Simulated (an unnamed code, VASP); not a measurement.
## Ir4Ru: VASP beside the unnamed code

INCAR

```
  PREC = Accurate
  ENCUT = 500
  EDIFF = 1E-6
  ISMEAR = 0
  SIGMA = 0.1
  LREAL = F
  LASPH = T
  NELM = 300
  ALGO = All
  ISIF = 2
  LWAVE = F
  LCHARG = F
  GGA = PS
  NBANDS = 61
  GGA_COMPAT = F
  ISEARCH = 1
  KPAR = 4
```

File KPOINTS:

```
Automatic mesh
0
Gamma
  18 18 2
```

File POSCAR:

```
Ir4Ru
1.0
    2.7444621010     -0.0000000289      0.0000000000
   -1.3722310255      2.3767739136      0.0000000000
    0.0000000000      0.0000000000     22.0651438000
Ru Ir
2 8
Direct
    0.3333333333      0.6666666667      0.2500000000
    0.6666666667      0.3333333333      0.7500000000
    0.3333333333      0.6666666667      0.6523470000
    0.3333333333      0.6666666667      0.8476530000
    0.3333333333      0.6666666667      0.0505000000
    0.3333333333      0.6666666667      0.4495000000
    0.6666666667      0.3333333333      0.9495000000
    0.6666666667      0.3333333333      0.1523470000
    0.6666666667      0.3333333333      0.3476530000
    0.6666666667      0.3333333333      0.5505000000
```

Input for the unnamed code:

```yaml
crystal:
  lattice:
    - [2.744462101, -2.89e-08, 0.0]
    - [-1.3722310255, 2.3767739136, 0.0]
    - [0.0, 0.0, 22.0651438]
  atoms:
    - { symbol: Ru, position: [0.3333333333, 0.6666666667, 0.25] }
    - { symbol: Ru, position: [0.6666666667, 0.3333333333, 0.75] }
    - { symbol: Ir, position: [0.3333333333, 0.6666666667, 0.652347] }
    - { symbol: Ir, position: [0.3333333333, 0.6666666667, 0.847653] }
    - { symbol: Ir, position: [0.3333333333, 0.6666666667, 0.0505] }
    - { symbol: Ir, position: [0.3333333333, 0.6666666667, 0.4495] }
    - { symbol: Ir, position: [0.6666666667, 0.3333333333, 0.9495] }
    - { symbol: Ir, position: [0.6666666667, 0.3333333333, 0.152347] }
    - { symbol: Ir, position: [0.6666666667, 0.3333333333, 0.347653] }
    - { symbol: Ir, position: [0.6666666667, 0.3333333333, 0.5505] }
basis:
  ecutwfc: 420
kpoints:
  mp_grid: { grid: [18, 18, 2] }
  band_path:
    path:
      - [[0.0, 0.0, 0.0], [0.5, 0.0, 0.0], [0.33333333, 0.33333333, 0.0], [0.0, 0.0, 0.0], [0.0, 0.0, 0.5], [0.5, 0.0, 0.5], [0.33333333, 0.33333333, 0.5], [0.0, 0.0, 0.5]]
      - [[0.5, 0.0, 0.5], [0.5, 0.0, 0.0]]
      - [[0.33333333, 0.33333333, 0.5], [0.33333333, 0.33333333, 0.0]]
    npoints: 14
hamiltonian:
  xc: pbesol
scf:
  occupations: { method: gaussian, width: 0.1 }
  n_extra_bands: 25
output:
  forces: true
  stress: true
  eigenvalues: true
  populations: true
  dos: { projected: true, de: 0.02, nscf_kmesh: { grid: [22, 22, 3] } }
  bader: true
  write_density: true
  write_potential: true
  elf: true
  volumetric_format: npy
```

Alike in both runs: task single point; functional PBEsol; k mesh 18 × 18 × 2; occupations gaussian, width 0.1 eV; no spin polarisation.

|  | VASP | unnamed code |
| --- | --- | --- |
| version | VASP 6.6.1 | unnamed code |
| potentials or method | VASP PAW PBE potentials, release 64 (Ru_pv, Ir) | scalar-relativistic, plane waves, PAW |
| plane-wave cutoff (eV) | 500 | 420 |
| valence electrons in the cell | 100 | 168 |

The unnamed code gave:

- gap on the k mesh at the Fermi level (eV): none
- pressure (GPa): -11.0
- traceless stress, the component that is largest in VASP (GPa): -0.15
- rms of the force components (eV/Å): 0.007

Q: Estimate VASP's values.

A: gap on the k mesh at the Fermi level (eV): none; pressure (GPa): -10.5; traceless stress, the component that is largest in VASP (GPa): -0.13; rms of the force components (eV/Å): 0.014.

VASP's potentials were made for PBE, not for PBEsol. Atom by atom the forces differ by 0.007 eV/Å (rms over components). A gap of «none» marks a metal or a gap that the smearing closes. VASP's potentials hold 100 valence electrons a cell and the unnamed code's 168, so a difference there can come from the potentials and not from the codes.

Neither program's run includes spin-orbit coupling.

Time and hardware:

- unnamed code: 69 s of wall time on 4 threads of an Intel Xeon Platinum 8259CL (Skylake/Cascade Lake), started by `dft run input.yaml --threads 4 --pin off --max-ram 8192MiB --backend cpu --events-out ev --progress --plain --runs-dir out`.

Each run was timed once on a shared host, so it is rough. A time includes anything else that the run computed. The unnamed code was a development build.
